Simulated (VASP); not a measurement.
Set up this calculation in VASP 6.6.1, as the native input.

* Task: single point
* Functional: PBE
* Potentials or basis: VASP PAW PBE potentials, release 64 (Al)
* Cutoff: 400 eV
* k mesh: 15 × 15 × 1
* Occupations: methfessel-paxton, width 0.1 eV
* Spin: no spin polarisation
* Dipole correction: yes
* Further INCAR settings: ALGO = Normal; EDIFF = 1e-06; NBANDS = 14; NELMDL = -8

The structure of Al lies in POSCAR:

```
Al
1.0
    3.0028735734      0.0000000291      0.0000000000
   -1.5014368119      2.6005647843      0.0000000000
    0.0000000000      0.0000000000     27.8770683459
Al
4
Direct
    0.3333333333      0.6666666667      0.5337288213
    1.0000000000      0.0000000000      0.6128944477
    0.6666666667      0.3333333333      0.6936301957
    0.3333333333      0.6666666667      0.7752677870
```

The input as run:

INCAR

```
PREC = Accurate ; ENCUT = 400
EDIFF = 1E-6 ; ISMEAR = 1
SIGMA = 0.1 ; LREAL = False
LASPH = True ; NELM = 120
ALGO = Normal ; ISIF = 2
LWAVE = False ; LCHARG = False
LDIPOL = True ; IDIPOL = 3
DIPOL = 0.5 0.5 0.654 ; GGA = PE
NBANDS = 14 ; GGA_COMPAT = False
NELMDL = -8
```

KPOINTS

```
regular mesh
0
Gamma
  15 15 1
```

Potentials or basis: VASP PAW PBE potentials, release 64 (Al).

Run with:

```sh
$ cat potpaw_PBE.64/Al/POTCAR > POTCAR
$ mpirun -np 1 vasp_std > vasp.out
```

Results of the run:

| Item | Value |
| --- | --- |
| Largest force | 0.198 eV/Å |
| Band gap on the k mesh | zero (bands 6 and 7 overlap by 2.09 eV) |

It took 96 s on 1 thread of Intel Xeon 8481C (shared host), peak memory 0.27 GiB.
